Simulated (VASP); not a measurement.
# Nd2CdC2 in VASP: a series of runs, part 2 of 3

VASP 6.6.1. Earlier steps stand in the parts before.

### 3 Single point, PBE

This run uses another cell than the first one, of 18.38 Å³/atom.

The input, INCAR:

```
PREC = Accurate
ENCUT = 600
EDIFF = 1E-6
ISMEAR = 0
SIGMA = 0.2
LREAL = F
LASPH = T
NELM = 200
ALGO = Normal
ISIF = 2
LWAVE = F
LCHARG = F
GGA = PE
NBANDS = 53
GGA_COMPAT = F
LMAXMIX = 6
```

The input, KPOINTS:

```
regular mesh
0
Gamma
  2 2 4
```

The input, POSCAR:

```
Nd2CdC2
1.0
    5.0504075931     -5.0493802230      0.0000000000
    5.0504075931      5.0493802230      0.0000000000
    0.0000000000      0.0000000000      3.6042692838
Nd Cd C
4 2 4
Direct
    0.8095265677      0.8095265677      0.5000000000
    0.6906039415      0.3093960585      0.5000000000
    0.1904734323      0.1904734323      0.5000000000
    0.3093960585      0.6906039415      0.5000000000
    0.5000000000      0.0000000000      0.0000000000
    0.0000000000      0.5000000000      0.0000000000
    0.4315318630      0.4315318630      0.0000000000
    0.9315096420      0.0684903580      0.0000000000
    0.0684903580      0.9315096420      0.0000000000
    0.5684681370      0.5684681370      0.0000000000
```

Potentials or basis: VASP PAW PBE potentials, release 64 (Nd_3, Cd, C), 4f in core.

Started as:

```bash
> cat potpaw_PBE.64/Nd_3/POTCAR potpaw_PBE.64/Cd/POTCAR potpaw_PBE.64/C/POTCAR > POTCAR
> mpirun -np 1 vasp_std > vasp.out
```

Wall time 98 s (1 thread of Intel Xeon Platinum 8559C (Emerald Rapids), shared host); peak memory 0.36 GiB.

It converged, with:

| Property | Result |
| --- | --- |
| Free energy | -57.6545 eV |
| Pressure | 0.4 GPa |
| Largest force | 0.065 eV/Å |
| Band gap on the k mesh | zero (bands 42 and 43 overlap by 1.06 eV) |

Forces on the atoms (eV/Å):
```
Nd   0.044  0.000  0.000
Nd   0.000  0.053  0.000
Nd  -0.044  0.000  0.000
Nd   0.000 -0.053  0.000
Cd   0.000  0.000  0.000
Cd   0.000  0.000  0.000
C   -0.065  0.000  0.000
C    0.000  0.065  0.000
C    0.000 -0.065  0.000
C    0.065  0.000  0.000
```

Levels at points of the mesh, in eV from the Fermi level:
```csv
k point,band 40,band 41,band 42,band 43,band 44,band 45
"(0.00, 0.00, 0.00)",-0.62,-0.40,-0.40,0.29,0.79,0.80
"(0.50, 0.00, 0.00)",-0.75,-0.59,-0.59,0.94,0.94,1.02
"(0.50, 0.50, 0.00)",-0.77,-0.76,-0.75,0.77,0.78,1.30
"(0.00, 0.00, 0.50)",-1.14,-0.29,-0.15,0.20,0.20,0.66
"(0.50, 0.00, 0.50)",-1.82,-0.88,-0.87,0.54,0.54,1.37
"(0.50, 0.50, 0.50)",-2.02,-1.83,-1.83,-0.90,-0.90,2.02
```

Caveat: the k points lie up to 0.44 Å⁻¹ apart, too coarse for converged energies and pressures of a metal; spin-orbit coupling is left out, which moves the levels of the heavy elements; the 4f electrons are frozen in the core, so they carry no moment and show no levels. Spin polarisation is off, so any magnetic state and its effect on volume and gap are missing.

### 4 Single point, PBE

This run uses another cell than the first one, of 18.38 Å³/atom.

The input, INCAR:

```
SYSTEM = Nd2CdC2
ALGO     = Normal         ! electronic algorithm
EDIFF    = 1E-6           ! SCF threshold, eV
ENCUT    = 600            ! plane-wave cutoff, eV
GGA      = PE             ! functional
GGA_COMPAT= .False.      
ISIF     = 2              ! what is computed and relaxed
ISMEAR   = 0              ! smearing method
LASPH    = .True.         ! aspherical terms in the spheres
LCHARG   = .True.         ! write CHGCAR
LELF     = .True.         ! ELF
LMAXMIX  = 6              ! l up to which the mixer works
LREAL    = .False.        ! projectors in reciprocal space
LVHAR    = .True.       
LWAVE    = .False.        ! write WAVECAR
NBANDS   = 53             ! bands
NELM     = 200            ! most SCF steps
PREC     = Accurate       ! precision mode
SIGMA    = 0.1            ! smearing width, eV
```

The input, KPOINTS:

```
k-points
0
Gamma
  4 4 6
  0 0 0
```

The input, POSCAR:

```
Nd2CdC2
1.0
    7.1416284902      0.0000000000      0.0000000000
    0.0000000000      7.1416284902      0.0000000000
    0.0000000000      0.0000000000      3.6042692838
Nd Cd C
4 2 4
Direct
    0.8095265677      0.3095265677      0.5000000000
    0.6904734323      0.8095265677      0.5000000000
    0.1904734323      0.6904734323      0.5000000000
    0.3095265677      0.1904734323      0.5000000000
    0.5000000000      0.5000000000      0.0000000000
    0.0000000000      0.0000000000      0.0000000000
    0.4315318630      0.9315318630      0.0000000000
    0.9315318630      0.5684681370      0.0000000000
    0.0684681370      0.4315318630      0.0000000000
    0.5684681370      0.0684681370      0.0000000000
```

Potentials or basis: VASP PAW PBE potentials, release 64 (Nd_3, Cd, C), 4f in core.

Started as:

```bash
> cat potpaw_PBE.64/Nd_3/POTCAR potpaw_PBE.64/Cd/POTCAR potpaw_PBE.64/C/POTCAR > POTCAR
> mpirun -np 1 vasp_std > vasp.out
```

OUTCAR:

```text
SYSTEM = Nd2CdC2
   EDIFF = 1E-6
   ENCUT = 600
   GGA = PE
   ISIF = 2
   ISMEAR = 0
   LASPH = .True.
   LREAL = .False.
   NELM = 200
   PREC = Accurate

 ion  position               nearest neighbor table
   1  0.810  0.310  0.500-   8 2.73   8 2.73   9 2.73   9 2.73   5 3.16   6 3.16   5 3.16   6 3.16
                             2 3.67   4 3.67   2 3.67   4 3.67
   2  0.690  0.810  0.500-   7 2.73   7 2.73  10 2.73  10 2.73   5 3.16   6 3.16   5 3.16   6 3.16
                             1 3.67   3 3.67   1 3.67   3 3.67
   3  0.190  0.690  0.500-   9 2.73   9 2.73   8 2.73   8 2.73   5 3.16   6 3.16   5 3.16   6 3.16
                             2 3.67   4 3.67   4 3.67   2 3.67
   4  0.310  0.190  0.500-  10 2.73  10 2.73   7 2.73   7 2.73   5 3.16   6 3.16   5 3.16   6 3.16
                             1 3.67   3 3.67   3 3.67   1 3.67
   5  0.500  0.500  0.000-   1 3.16   2 3.16   3 3.16   4 3.16   1 3.16   2 3.16   3 3.16   4 3.16

   6  0.000  0.000  0.000-   1 3.16   2 3.16   3 3.16   4 3.16   1 3.16   2 3.16   3 3.16   4 3.16

   7  0.432  0.932  0.000-  10 1.38   4 2.73   2 2.73   2 2.73   4 2.73
   8  0.932  0.568  0.000-   9 1.38   3 2.73   1 2.73   1 2.73   3 2.73
   9  0.068  0.432  0.000-   8 1.38   3 2.73   3 2.73   1 2.73   1 2.73
  10  0.568  0.068  0.000-   7 1.38   4 2.73   4 2.73   2 2.73   2 2.73

  LATTYP: Found a simple tetragonal cell.
 ALAT       =     7.1416284902
 C/A-ratio  =     0.5046845112

  Lattice vectors:

 A1 = (   7.1416284902,   0.0000000000,   0.0000000000)
 A2 = (   0.0000000000,   7.1416284902,   0.0000000000)
 A3 = (   0.0000000000,   0.0000000000,   3.6042692838)

Analysis of symmetry for initial positions (statically):
=====================================================================
 Subroutine PRICEL returns:
 Original cell was already a primitive cell.

 Routine SETGRP: Setting up the symmetry group for a
 simple tetragonal supercell.

 Subroutine GETGRP returns: Found 16 space group operations
 (whereof  8 operations were pure point group operations)
 out of a pool of 16 trial point group operations.

The static configuration has the point symmetry C_4h.
[... 160 lines left out ...]
   LRPA    =     F    only Hartree local field effects (RPA)
 non-spin polarized calculation
 Gauss-broadening in eV      SIGMA  =   0.10
  energy-cutoff  :      600.00
  volume of cell :      183.83
 maximum number of plane-waves:      6164
 NGX is ok and might be reduce to    60
   NGX = 29   NGY = 29   NGZ = 15

 number of electron      83.9999998 magnetization

 Free energy of the ion-electron system (eV)
  ---------------------------------------------------
  ext. energy  EPLUGINS =         0.00000000
  ---------------------------------------------------
  free energy    TOTEN  =       -57.45915802 eV

  energy without entropy =      -57.43035468  energy(sigma->0) =      -57.44475635

 E-fermi :   4.6849     XC(G=0): -10.9870

 val. band max:        4.6810456293   @ k =   0.5000   0.5000   0.1667
 cond. band min:       4.6862419389   @ k =   0.5000   0.5000   0.3333
 fundamental gap:      0.0051963096
 Fermi energy:         4.6849081638

 k-point     1 :       0.0000    0.0000    0.0000
  band No.  band energies     occupation
      1     -33.1367      2.00000
      2     -33.0775      2.00000
      3     -33.0775      2.00000
      4     -33.0490      2.00000
      5     -14.9562      2.00000
      6     -14.7264      2.00000
[... 1333 lines left out ...]
     52       8.2940      0.00000
     53       9.4248      0.00000

------------------------ aborting loop because EDIFF is reached ----------------------------------------

  FORCE on cell =-STRESS in cart. coord.  units (eV):
  Direction    XX          YY          ZZ          XY          YZ          ZX
  --------------------------------------------------------------------------------------
  -------------------------------------------------------------------------------------
  Total        1.1978943      1.1978943      0.2877663      0.0000000     -0.0000000      0.0000000
  in kB       10.4404046     10.4404046      2.5080653      0.0000000     -0.0000000      0.0000000
  external PRESSURE =       7.7962915 kB  Pullay stress =       0.0000000 kB

 VOLUME and BASIS-vectors are now :
 -----------------------------------------------------------------------------
  energy-cutoff  :      600.00
  volume of cell :      183.83
      direct lattice vectors                 reciprocal lattice vectors
     7.141628490  0.000000000  0.000000000     0.140024086  0.000000000  0.000000000
     0.000000000  7.141628490  0.000000000     0.000000000  0.140024086  0.000000000
     0.000000000  0.000000000  3.604269284     0.000000000  0.000000000  0.277448748

 POSITION                                       TOTAL-FORCE (eV/Angst)
 -----------------------------------------------------------------------------------
      5.78134      2.21052      1.80213         0.026298      0.026298     -0.000000
      4.93110      5.78134      1.80213        -0.026298      0.026298      0.000000
      1.36029      4.93110      1.80213        -0.026298     -0.026298      0.000000
      2.21052      1.36029      1.80213         0.026298     -0.026298     -0.000000
      3.57081      3.57081      0.00000         0.000000     -0.000000      0.000000
      0.00000      0.00000      0.00000         0.000000     -0.000000      0.000000
      3.08184      6.65265      0.00000         0.106231      0.106231      0.000000
      6.65265      4.05979      0.00000         0.106231     -0.106231     -0.000000
      0.48897      3.08184      0.00000        -0.106231      0.106231      0.000000
      4.05979      0.48897      0.00000        -0.106231     -0.106231      0.000000
 -----------------------------------------------------------------------------------
    total drift:                               -0.000000     -0.000000      0.000000

  FREE ENERGIE OF THE ION-ELECTRON SYSTEM (eV)
  ---------------------------------------------------
  free  energy   TOTEN  =       -57.4591580219 eV

  energy  without entropy=      -57.4303546830  energy(sigma->0) =      -57.44475635
```

OSZICAR:

```text
N       E                     dE             d eps       ncg     rms          rms(c)
DAV:   1     0.764964178202E+03    0.76496E+03   -0.45224E+04  2560   0.172E+03
DAV:   2    -0.298468578682E+01   -0.76795E+03   -0.74286E+03  2704   0.431E+02
DAV:   3    -0.628387457102E+02   -0.59854E+02   -0.58916E+02  3588   0.108E+02
DAV:   4    -0.658353308297E+02   -0.29966E+01   -0.29830E+01  3768   0.192E+01
DAV:   5    -0.659582246678E+02   -0.12289E+00   -0.12283E+00  3431   0.345E+00    0.172E+01
DAV:   6    -0.576788986063E+02    0.82793E+01   -0.63756E+01  3352   0.379E+01    0.104E+01
DAV:   7    -0.576190554395E+02    0.59843E-01   -0.78579E+00  2945   0.104E+01    0.589E+00
DAV:   8    -0.575682215615E+02    0.50834E-01   -0.23222E+00  3229   0.470E+00    0.181E+00
DAV:   9    -0.574578499481E+02    0.11037E+00   -0.45223E-01  3131   0.207E+00    0.490E-01
DAV:  10    -0.574587758434E+02   -0.92590E-03   -0.61380E-02  3467   0.691E-01    0.215E-01
DAV:  11    -0.574591364342E+02   -0.36059E-03   -0.41451E-03  3600   0.215E-01    0.115E-01
DAV:  12    -0.574591549763E+02   -0.18542E-04   -0.46850E-04  3214   0.940E-02    0.215E-02
DAV:  13    -0.574591573691E+02   -0.23928E-05   -0.54380E-05  2968   0.301E-02    0.715E-03
DAV:  14    -0.574591580219E+02   -0.65279E-06   -0.47891E-06  2616   0.982E-03
   1 F= -.57459158E+02 E0= -.57444756E+02  d E =-.288033E-01
```

Run time: 2.3 min. Hardware: 1 thread of Intel Xeon 6975P-C (Granite Rapids), shared host; peak memory 0.46 GiB.

Results:

```yaml
Free_energy: -57.4592 eV
Pressure: 0.8 GPa
Largest_force: 0.150 eV/Å
Band_gap_on_the_k_mesh: zero (bands 42 and 43 overlap by 1.02 eV)
```

Forces in eV/Å, atoms in the order of the input:
```
Nd   0.026  0.026  0.000
Nd  -0.026  0.026  0.000
Nd  -0.026 -0.026  0.000
Nd   0.026 -0.026  0.000
Cd   0.000  0.000  0.000
Cd   0.000  0.000  0.000
C    0.106  0.106  0.000
C    0.106 -0.106  0.000
C   -0.106  0.106  0.000
C   -0.106 -0.106  0.000
```

Levels at points of the mesh, in eV from the Fermi level:
```tsv
k point	band 40	band 41	band 42	band 43	band 44	band 45
(0.00, 0.00, 0.00)	-0.57	-0.33	-0.33	0.38	0.87	0.87
(0.50, 0.00, 0.00)	-0.68	-0.51	-0.51	1.01	1.01	1.08
(0.50, 0.50, 0.00)	-0.70	-0.68	-0.68	0.83	0.83	1.37
(0.00, 0.00, 0.50)	-1.11	-0.21	-0.07	0.29	0.29	0.73
(0.50, 0.00, 0.50)	-1.74	-0.84	-0.84	0.62	0.62	1.45
(0.50, 0.50, 0.50)	-1.94	-1.76	-1.76	-0.86	-0.86	2.08
```

Caveat: spin-orbit coupling is left out, which moves the levels of the heavy elements; the 4f electrons are frozen in the core, so they carry no moment and show no levels.

### 5 Single point, PBE

This run uses another cell than the first one, of 18.56 Å³/atom.

INCAR: that of step 4 with these lines changed.

```diff
@@ -18,2 +18,2 @@
 PREC     = Accurate       ! precision mode
-SIGMA    = 0.1            ! smearing width, eV
+SIGMA    = 0.2            ! smearing width, eV
```

The input, KPOINTS:

```
k-points
0
Gamma
  6 4 4
  0 0 0
```

The input, POSCAR:

```
Nd2CdC2
1.0
    0.0000000000      0.0000000000      3.5478415436
    7.2324153323      0.0000000000      0.0000000000
    0.0000000000      7.2324153323      0.0000000000
Nd Cd C
4 2 4
Direct
    0.5000000000      0.8089194106      0.3089194106
    0.5000000000      0.6910805894      0.8089194106
    0.5000000000      0.1910805894      0.6910805894
    0.5000000000      0.3089194106      0.1910805894
    0.0000000000      0.5000000000      0.5000000000
    0.0000000000      0.0000000000      1.0000000000
    0.0000000000      0.4329804465      0.9329804465
    0.0000000000      0.9329804465      0.5670195535
    0.0000000000      0.0670195535      0.4329804465
    0.0000000000      0.5670195535      0.0670195535
```

Started as:

```bash
> cat potpaw_PBE.64/Nd_3/POTCAR potpaw_PBE.64/Cd/POTCAR potpaw_PBE.64/C/POTCAR > POTCAR
> mpirun -np 1 vasp_std > vasp.out
```

It took 2.4 min on 1 thread of Intel Xeon 6975P-C (Granite Rapids), shared host; peak memory 0.45 GiB.

The run converged. Its results:

| Quantity | Value |
| --- | --- |
| Free energy | -57.5182 eV |
| Pressure | 0.5 GPa |
| Largest force | 0.054 eV/Å |
| Band gap on the k mesh | zero (bands 42 and 43 overlap by 0.93 eV) |

Forces on the atoms (eV/Å):
```
Nd   0.022  0.022  0.000
Nd  -0.022  0.022  0.000
Nd  -0.022 -0.022  0.000
Nd   0.022 -0.022  0.000
Cd   0.000  0.000  0.000
Cd   0.000  0.000  0.000
C   -0.038 -0.038  0.000
C   -0.038  0.038  0.000
C    0.038 -0.038  0.000
C    0.038  0.038  0.000
```

Stress tensor (GPa, compression positive):
```
0.44 0.00 0.00
0.00 0.44 0.00
0.00 0.00 0.67
```

Levels at points of the mesh, in eV from the Fermi level:
```tsv
k point	band 40	band 41	band 42	band 43	band 44	band 45
(0.00, 0.00, 0.00)	-0.63	-0.42	-0.42	0.19	0.69	0.69
(0.50, 0.00, 0.00)	-1.07	-0.29	-0.12	0.15	0.15	0.66
(0.00, 0.50, 0.00)	-0.74	-0.60	-0.60	0.88	0.88	1.30
(0.50, 0.50, 0.00)	-1.72	-0.80	-0.80	0.51	0.51	1.32
(0.00, 0.50, 0.50)	-0.77	-0.75	-0.75	1.09	1.09	1.20
(0.50, 0.50, 0.50)	-1.94	-1.73	-1.73	-0.85	-0.85	2.08
```

Caveat: spin-orbit coupling is left out, which moves the levels of the heavy elements; the 4f electrons are frozen in the core, so they carry no moment and show no levels. Spin polarisation is off, so any magnetic state and its effect on volume and gap are missing.

(Continued in part 3 of 3.)

The gap in the log of VASP goes by the Fermi energy; the results here count the filled bands.